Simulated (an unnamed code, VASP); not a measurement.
One calculation of Ga7FeAs8, two programs

```xyz
16
Lattice="0.0000 5.6537 5.6537 5.6537 0.0000 5.6537 5.6537 5.6537 0.0000" Properties=species:S:1:pos:R:3 pbc="T T T"
Fe    0.0000    0.0000    0.0000
Ga    2.8268    2.8268    0.0000
Ga    2.8268    0.0000    2.8268
Ga    5.6537    2.8268    2.8268
Ga    0.0000    2.8268    2.8268
Ga    2.8268    5.6537    2.8268
Ga    2.8268    2.8268    5.6537
Ga    5.6537    5.6537    5.6537
As    1.4134    1.4134    1.4134
As    4.2403    4.2403    1.4134
As    4.2403    1.4134    4.2403
As    7.0671    4.2403    4.2403
As    1.4134    4.2403    4.2403
As    4.2403    7.0671    4.2403
As    4.2403    4.2403    7.0671
As    7.0671    7.0671    7.0671
```

Alike in both runs: task relaxation of the atoms; functional PBEsol; k mesh 3 × 3 × 3; occupations gaussian, width 0.05 eV; collinear spin; Hubbard terms Fe d U = 4.0 eV.

|  | VASP | unnamed code |
| --- | --- | --- |
| version | VASP 6.6.1 | unnamed code |
| potentials or method | VASP PAW PBE potentials, release 64 (Fe, Ga_d, As) | scalar-relativistic, plane waves, PAW |
| plane-wave cutoff (eV) | 520 | 420 |
| valence electrons in the cell | 139 | 227 |

The unnamed code gave:

| Item | Value |
| --- | --- |
| gap on the k mesh at the Fermi level, each at its own relaxed structure (eV) | none |
| net moment per atom (μB) | 0.29 |
| size of the moment on the site where the two differ most (μB) | 3.48 |

Which values does VASP return?

gap on the k mesh at the Fermi level, each at its own relaxed structure (eV): none; net moment per atom (μB): 0.30; size of the moment on the site where the two differ most (μB): 3.73.

VASP's potentials were made for PBE, not for PBEsol. Site moments also hang on the region over which each program counts them. The programs project onto different local orbitals, so the same U acts differently, and such runs can settle in different states. A gap of «none» marks a metal or a gap that the smearing closes. VASP's potentials hold 139 valence electrons a cell and the unnamed code's 227, so a difference there can come from the potentials and not from the codes. The unnamed code's warnings: filled band counts differ across k points, stress scf threshold loose.

Cost of the runs:

|  | VASP | unnamed code |
| --- | --- | --- |
| wall time | not given | 39 s |
| run on | 4 cores (one MPI rank each) | 4 threads |
| processor | Intel Xeon Platinum 8488C (Sapphire Rapids) | AMD EPYC 7R43 (Zen 3) |
| launch command | `mpirun -np 4 vasp_std > vasp.out` | `dft run input.yaml --threads 4 --pin off --max-ram 8192MiB --backend cpu --events-out ev --progress --plain --runs-dir out` |

Each run was timed once on a shared host, so it is rough. The unnamed code's time covers its whole relaxation, of 2 steps. The unnamed code was a development build. These times show the scale of the cost.
